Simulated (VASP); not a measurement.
# SnTe (I4mm) in VASP: single point with PBEsol

Aim: the single point of SnTe with PBEsol.

Everything below comes from runs of VASP 6.6.1. Logs are shortened: lines on timing, memory, paths and dates and some standing lists are left out, and cuts for length are marked.

### 1 The cell of the first run

Symmetry: I4mm, No. 107, tetragonal system. Conventional cell: a = 4.456 Å, b = 4.456 Å, c = 6.302 Å, α = 90.00°, β = 90.00°, γ = 90.00°. Te (site symmetry 4mm) has 6 Sn at 3.14 to 3.16 Å within 4.1 Å. Within 4.1 Å of Sn (site symmetry 4mm) lie 6 Te at 3.14 to 3.16 Å.

### 2 Single point, PBEsol

INCAR reads:

```
SYSTEM = SnTe
  ALGO = Normal
  EDIFF = 1E-6
  ENCUT = 500
  GGA = PS
  GGA_COMPAT = .FALSE.
  ISIF = 2
  ISMEAR = -1
  LASPH = .TRUE.
  LCHARG = .TRUE.
  LELF = .TRUE.
  LREAL = .FALSE.
  LVHAR = .TRUE.
  LWAVE = .FALSE.
  NBANDS = 17
  NELM = 120
  PREC = Accurate
  SIGMA = 0.05
```

KPOINTS reads:

```
k-points
0
G
  7 7 7
  0 0 0
```

POSCAR reads:

```
SnTe
1.0
    0.0000000000      3.1508500000      3.1508500000
    3.1508500000      0.0000000000      3.1508500000
    3.1508500000      3.1508500000      0.0000000000
Te Sn
1 1
Direct
    0.5015868734      0.5015868734      0.4984131266
    0.0000000000      0.0000000000      0.0000000000
```

Potentials or basis: VASP PAW PBE potentials, release 64 (Te, Sn_d).

Started as:

```console
$ cat potpaw_PBE.64/Te/POTCAR potpaw_PBE.64/Sn_d/POTCAR > POTCAR
$ mpirun -np 1 vasp_std > vasp.out
```

OUTCAR:

```text
SYSTEM = SnTe
   EDIFF = 1E-6
   ENCUT = 500
   GGA = PS
   ISIF = 2
   ISMEAR = -1
   LASPH = .TRUE.
   LREAL = .FALSE.
   NELM = 120
   PREC = Accurate

 ion  position               nearest neighbor table
   1  0.502  0.502  0.498-   2 3.14   2 3.15   2 3.15   2 3.15   2 3.15   2 3.16
   2  0.000  0.000  0.000-   1 3.14   1 3.15   1 3.15   1 3.15   1 3.15   1 3.16

  LATTYP: Found a face centered cubic cell.
 ALAT       =     6.3017000000

  Lattice vectors:

 A1 = (   0.0000000000,   3.1508500000,   3.1508500000)
 A2 = (   3.1508500000,   0.0000000000,   3.1508500000)
 A3 = (   3.1508500000,   3.1508500000,   0.0000000000)

Analysis of symmetry for initial positions (statically):
=====================================================================
 Subroutine PRICEL returns:
 Original cell was already a primitive cell.

 Routine SETGRP: Setting up the symmetry group for a
 face centered cubic supercell.

 Subroutine GETGRP returns: Found  8 space group operations
 (whereof  8 operations were pure point group operations)
 out of a pool of 48 trial point group operations.

The static configuration has the point symmetry C_4v.

Analysis of symmetry for dynamics (positions and initial velocities):
=====================================================================
 Subroutine PRICEL returns:
 Original cell was already a primitive cell.

 Routine SETGRP: Setting up the symmetry group for a
 face centered cubic supercell.

 Subroutine GETGRP returns: Found  8 space group operations
 (whereof  8 operations were pure point group operations)
 out of a pool of 48 trial point group operations.

The dynamic configuration has the point symmetry C_4v.

 Subroutine INISYM returns: Found  8 space group operations
 (whereof  8 operations are pure point group operations),
 and found     1 'primitive' translations

----------------------------------------------------------------------------------------

                                     Primitive cell

  volume of cell :      62.5624

  direct lattice vectors                    reciprocal lattice vectors
     0.000000000  3.150850000  3.150850000    -0.158687338  0.158687338  0.158687338
     3.150850000  0.000000000  3.150850000     0.158687338 -0.158687338  0.158687338
     3.150850000  3.150850000  0.000000000     0.158687338  0.158687338 -0.158687338

  length of vectors
     4.455974803  4.455974803  4.455974803     0.274854533  0.274854533  0.274854533

  position of ions in fractional coordinates (direct lattice)
     0.501586873  0.501586873  0.498413127
[... 77 lines left out ...]
   NELM   =    120;   NELMIN=  2; NELMDL= -5     # of ELM steps
   EDIFF  = 0.1E-05   stopping-criterion for ELM
   LREAL  =      F    real-space projection
   EDIFFG = 0.1E-04   stopping-criterion for IOM
   NSW    =      0    number of steps for IOM
   IBRION =     -1    ionic relax: 0-MD 1-quasi-New 2-CG
   NFREE  =      0    steps in history (QN), initial steepest desc. (CG)
   ISIF   =      2    stress and relaxation
   ISYM   =      2    0-nonsym 1-usesym 2-fastsym
   POTIM  = 0.5000    time-step for ionic-motion
   TEBEG  =    0.0;   TEEND  =   0.0 temperature during run
   PSTRESS=    0.0 pullay stress
   NELECT =      20.0000    total number of electrons
   NUPDOWN=      -1.0000    fix difference up-down
   EMIN   =  10.00;   EMAX   =-10.00  energy-range for DOS
   EFERMI =   0.00;   METHOD = LEGACY
   ISMEAR =    -1;   SIGMA  =   0.05  broadening in eV -4-tet -1-fermi 0-gaus
   EFERMI_NEDOS =   21; number of points for ismear=-14 and -15
   IALGO  =     38    algorithm
   IMIX   =      4    mixing-type and parameters
     AMIX     =   0.40;   BMIX     =  1.00
     AMIX_MAG =   1.60;   BMIX_MAG =  1.00
  volume/ion in A,a.u.               =      31.28       211.10
  Fermi-wavevector in a.u.,A,eV,Ry     =   1.119387  2.115336 17.048485  1.253028
  Thomas-Fermi vector in A             =   2.256026
   LORBIT       =      0    0 simple, 1 ext, 2 COOP (PROOUT), +10 PAW based schemes
   GGA     = PS    functional components
   LHFCALC =     F    Hartree Fock is set to
   AEXX    =    0.0000 exact exchange contribution
   IVDW    =     0    specifies the selected vdW correction
   LEPSILON=     F    determine dielectric tensor
   LRPA    =     F    only Hartree local field effects (RPA)
 non-spin polarized calculation
  energy-cutoff  :      500.00
  volume of cell :       62.56
 maximum number of plane-waves:      1639
   NGX = 17   NGY = 17   NGZ = 17

 number of electron      20.0000011 magnetization

 Free energy of the ion-electron system (eV)
  ---------------------------------------------------
  ext. energy  EPLUGINS =         0.00000000
  ---------------------------------------------------
  free energy    TOTEN  =        -8.34439841 eV

  energy without entropy =       -8.34432840  energy(sigma->0) =       -8.34436340

 E-fermi :   6.8410     XC(G=0):  -9.6552

 val. band max:        6.5202228833   @ k =   0.4286   0.0000   0.0000
 cond. band min:       7.1832631570   @ k =   0.4286   0.0000   0.0000
 fundamental gap:      0.6630402737
 Fermi energy:         6.8409813031

 k-point     1 :       0.0000    0.0000    0.0000
  band No.  band energies     occupation
      1     -14.9788      2.00000
      2     -14.9787      2.00000
      3     -14.9716      2.00000
      4     -14.9716      2.00000
      5     -14.9716      2.00000
      6      -6.0211      2.00000
[... 457 lines left out ...]
      4     -14.9671      2.00000
      5     -14.9646      2.00000
      6      -4.6380      2.00000
[... 9 lines left out ...]
     16      13.6505      0.00000
     17      16.0462      0.00000

 [... further k-points ...]

------------------------ aborting loop because EDIFF is reached ----------------------------------------

  FORCE on cell =-STRESS in cart. coord.  units (eV):
  Direction    XX          YY          ZZ          XY          YZ          ZX
  --------------------------------------------------------------------------------------
  -------------------------------------------------------------------------------------
  Total       -0.1545803     -0.1545803     -0.1535023      0.0000000      0.0000000      0.0000000
  in kB       -3.9586896     -3.9586896     -3.9310840      0.0000000      0.0000000      0.0000000
  external PRESSURE =      -3.9494877 kB  Pullay stress =       0.0000000 kB

 VOLUME and BASIS-vectors are now :
 -----------------------------------------------------------------------------
  energy-cutoff  :      500.00
  volume of cell :       62.56
      direct lattice vectors                 reciprocal lattice vectors
     0.000000000  3.150850000  3.150850000    -0.158687338  0.158687338  0.158687338
     3.150850000  0.000000000  3.150850000     0.158687338 -0.158687338  0.158687338
     3.150850000  3.150850000  0.000000000     0.158687338  0.158687338 -0.158687338

 POSITION                                       TOTAL-FORCE (eV/Angst)
 -----------------------------------------------------------------------------------
      3.15085      3.15085      3.16085         0.000000      0.000000     -0.000762
      0.00000      0.00000      0.00000         0.000000      0.000000      0.000762
 -----------------------------------------------------------------------------------
    total drift:                                0.000000      0.000000     -0.000000

  FREE ENERGIE OF THE ION-ELECTRON SYSTEM (eV)
  ---------------------------------------------------
  free  energy   TOTEN  =        -8.3443984061 eV

  energy  without entropy=       -8.3443283979  energy(sigma->0) =       -8.34436340
```

OSZICAR:

```text
N       E                     dE             d eps       ncg     rms          rms(c)
DAV:   1     0.123038832584E+03    0.12304E+03   -0.94022E+03  1369   0.132E+03
DAV:   2     0.266927521093E+01   -0.12037E+03   -0.11700E+03  1456   0.324E+02
DAV:   3    -0.808344889585E+01   -0.10753E+02   -0.10690E+02  1674   0.881E+01
DAV:   4    -0.838766973373E+01   -0.30422E+00   -0.30405E+00  1646   0.153E+01
DAV:   5    -0.839970513848E+01   -0.12035E-01   -0.12035E-01  1954   0.295E+00    0.485E+00
DAV:   6    -0.834689865186E+01    0.52806E-01   -0.11452E-01  1880   0.263E+00    0.307E+00
DAV:   7    -0.834502779310E+01    0.18709E-02   -0.45355E-02  1754   0.127E+00    0.721E-01
DAV:   8    -0.834435496736E+01    0.67283E-03   -0.70289E-03  1752   0.700E-01    0.158E-01
DAV:   9    -0.834442241392E+01   -0.67447E-04   -0.60349E-04  1781   0.215E-01    0.367E-02
DAV:  10    -0.834439922288E+01    0.23191E-04   -0.81538E-05  1865   0.811E-02    0.199E-02
DAV:  11    -0.834439863779E+01    0.58509E-06   -0.32356E-05  1815   0.466E-02    0.262E-02
DAV:  12    -0.834439840610E+01    0.23169E-06   -0.26272E-06  1472   0.136E-02
   1 F= -.83443984E+01 E0= -.83443634E+01  d E =-.700082E-04
```

stdout:

```text
POSCAR found type information on POSCAR TeSn
 POSCAR found :  2 types and       2 ions
 scaLAPACK will be used
 -----------------------------------------------------------------------------
|                                                                             |
|                                                                             |
|     You enforced a specific xc type in the INCAR file but a different       |
|     I HOPE YOU KNOW WHAT YOU ARE DOING!                                     |
|                                                                             |
 -----------------------------------------------------------------------------

 LDA part: xc-table for (Slater+PW92), standard interpolation
 POSCAR, INCAR and KPOINTS ok, starting setup
 FFT: planning ... GRIDC
 FFT: planning ... GRID_SOFT
 FFT: planning ... GRID
 WAVECAR not read
 entering main loop
```

Run time: 31 s. Hardware: 1 thread of Intel Xeon 8481C, shared host; peak memory 0.2 GiB.

Results:

| Item | Value |
| --- | --- |
| Free energy | -8.3444 eV |
| Pressure | -0.4 GPa |
| Band gap on the k mesh | 0.66 eV |

Levels at points of the mesh, in eV from the valence-band top:
| k point | band 6 | band 7 | band 8 | band 9 | band 10 | band 11 | band 12 | band 13 | band 14 | band 15 |
| --- | --- | --- | --- | --- | --- | --- | --- | --- | --- | --- |
| (0.00, 0.00, 0.00) | -12.54 | -4.43 | -1.85 | -1.85 | -1.85 | 3.61 | 3.61 | 3.62 | 5.00 | 5.00 |

Caveat: semilocal functionals underestimate gaps, and a narrow one can read as zero; the PAW data sets were made with another functional, which shifts forces and pressure a little; spin-orbit coupling is left out, which moves the levels of the heavy elements.
